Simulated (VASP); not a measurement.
## InSb: single point with PBEsol

InSb:

```
In Sb
1.0
     3.26004   -3.26004    0.00000
     0.00000    3.26004   -3.26004
     6.51100    6.51100    6.51100
In Sb
3 3
Cartesian
  6.5101 6.5101 6.5101
  3.2561 3.2561 -0.0039
  6.5132 3.2531 3.2531
  1.6286 1.6286 1.6286
  4.8856 4.8856 1.6256
  8.1427 4.8826 4.8826
```

```
Program                : VASP 6.6.1
Task                   : single point
Functional             : PBEsol
Potentials or basis    : VASP PAW PBE potentials, release 64 (In_d, Sb)
Cutoff                 : 400 eV
k mesh                 : 6 × 6 × 3
Occupations            : fermi-dirac, width 0.05 eV
Spin                   : no spin polarisation
Dipole correction      : no
Further INCAR settings : ALGO = Normal; EDIFF = 1e-06; NBANDS = 36
```

* Pressure: 0.1 GPa
* Largest force: 0.004 eV/Å

Forces on the atoms (eV/Å):
```
In   0.002  0.002  0.002
In   0.002  0.002  0.002
In   0.002  0.002  0.002
Sb  -0.002 -0.002 -0.002
Sb  -0.002 -0.002 -0.002
Sb  -0.002 -0.002 -0.002
```

Levels at points of the mesh, in eV from the Fermi level:
```
           k point  band 25  band 26  band 27  band 28  band 29  band 30
(0.00, 0.00, 0.00)    -0.40    -0.04    -0.04    -0.03     0.55     0.55
(0.50, 0.00, 0.00)    -2.23    -1.43    -1.43     1.23     1.25     1.61
```

Run time: 3 min on 1 thread of AMD EPYC 7R13, on a shared host, peak memory 0.25 GiB.

Caveat: the PAW data sets were made with another functional, which shifts forces and pressure a little; spin-orbit coupling is left out, which moves the levels of the heavy elements.
